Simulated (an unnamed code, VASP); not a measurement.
## One calculation of Mg, two programs

```
Mg
1.0
     3.09379    0.00000    0.00000
    -1.54690    2.67930    0.00000
     0.00000    0.00000    3.09476
Mg
1
Direct
  0.66667 0.33333 0.50000
```

Alike in both runs: functional PBE; k mesh 12 × 12 × 12; occupations gaussian, width 0.1 eV; no spin polarisation.

The unnamed code relaxed the structure, and its values are those at the end. VASP's run is a single point on that final structure, the one shown.

```csv
,VASP,unnamed code
version,VASP 6.6.1,unnamed code
potentials or method,"VASP PAW PBE potentials, release 64 (Mg), cutoff 600 eV","scalar-relativistic, plane waves, PAW"
valence electrons in the cell,2,10
```

The unnamed code gave:

* gap on the k mesh at the Fermi level (eV): none
* pressure (GPa): 0.0

What did VASP give for the same quantities?

gap on the k mesh at the Fermi level (eV): none; pressure (GPa): -0.1.

A gap of «none» marks a metal or a gap that the smearing closes. With one functional, cell and mesh, what is left measures potentials, basis and numerics. VASP's potentials hold 2 valence electrons a cell and the unnamed code's 10, so a difference there can come from the potentials and not from the codes.

Cost of the runs:

- unnamed code: 4.6 s of wall time on 2 threads of an Intel Xeon Platinum 8375C (Ice Lake), started by `dft run input.yaml --threads 2 --pin off --max-ram 5120MiB --backend cpu --events-out ev --progress --plain --runs-dir out`.

Each time is that of a single run on a host shared with other jobs, which can slow it. The unnamed code's time covers its whole relaxation, of 4 steps. The unnamed code was a development build.
